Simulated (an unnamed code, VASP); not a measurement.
**Two plane-wave programs on WC**

The input INCAR:

```
  ALGO = Normal
  EDIFF = 1E-7
  EDIFFG = -0.08
  ENCUT = 600
  GGA = PE
  GGA_COMPAT = F
  IBRION = 2
  ISIF = 3
  ISMEAR = 0
  LASPH = T
  LCHARG = F
  LREAL = F
  LWAVE = F
  NELM = 120
  NELMIN = 4
  NSW = 36
  PREC = Accurate
  SIGMA = 0.2
```

KPOINTS

```
k-points
0
Gamma
  6 6 5
```

File POSCAR:

```
WC
1.0
    3.1244160700      0.0000000000      0.0000000000
    0.0000000000      3.1244160700      0.0000000000
    0.0000000000      0.0000000000      3.7004241900
W C
1 1
Direct
    0.0000000000      0.0000000000      0.0000000000
    0.5000000000      0.5000000000      0.0000000000
```

Input for the unnamed code:

```yaml
crystal:
  lattice:
    - [3.12441607, 0.0, 0.0]
    - [0.0, 3.12441607, 0.0]
    - [0.0, 0.0, 3.70042419]
  atoms:
    - { symbol: W, position: [0.0, 0.0, 0.0] }
    - { symbol: C, position: [0.5, 0.5, 0.0] }
basis:
  ecutwfc: 420
kpoints:
  mp_grid: { grid: [6, 6, 5] }
hamiltonian:
  xc: pbe
scf:
  occupations: { method: gaussian, width: 0.2 }
  lower_state_search: "off"
output:
  forces: true
  stress: true
  eigenvalues: true
relax:
  adjacent_minimum: "off"
  f_tol: 0.08
  max_steps: 16
  cell: { stress_tol: 0.8 }
```

Alike in both runs: task relaxation of cell and atoms; functional PBE; k mesh 6 × 6 × 5; occupations gaussian, width 0.2 eV; no spin polarisation.

|  | VASP | unnamed code |
| --- | --- | --- |
| version | VASP 6.6.1 | unnamed code |
| potentials or method | VASP PAW PBE potentials, release 64 (W_sv, C), cutoff 600 eV | scalar-relativistic, plane waves, PAW |
| valence electrons in the cell | 18 | 18 |

The unnamed code gave:

| Property | Result |
| --- | --- |
| gap on the k mesh at the Fermi level, each at its own relaxed structure (eV) | none |
| relaxed volume (Å³/atom) | 13.02 |
| relaxed cell length with the largest relative difference (Å) | 3.005 |

Task: Which values does VASP return?

Result: gap on the k mesh at the Fermi level, each at its own relaxed structure (eV): none; relaxed volume (Å³/atom): 13.01; relaxed cell length with the largest relative difference (Å): 2.999.

A gap of «none» marks a metal or a gap that the smearing closes.

Spin-orbit coupling is off throughout. Noted on VASP's run: the volume moved by over 15 %.

Time and hardware:

|  | unnamed code | VASP |
| --- | --- | --- |
| wall time | 6.8 s | not given |
| run on | 1 thread | 1 core |
| processor | Arm Neoverse V2 | Intel Xeon Platinum 8488C (Sapphire Rapids) |
| launch command | `dft run input.yaml --threads 1 --pin off --max-ram 2560MiB --backend cpu --events-out ev --progress --plain --runs-dir out` | `mpirun -np 1 vasp_std > vasp.out` |

Each time is that of a single run on a shared host, so it is rough. The unnamed code's time covers its whole relaxation, of 7 steps. The unnamed code was a development build.
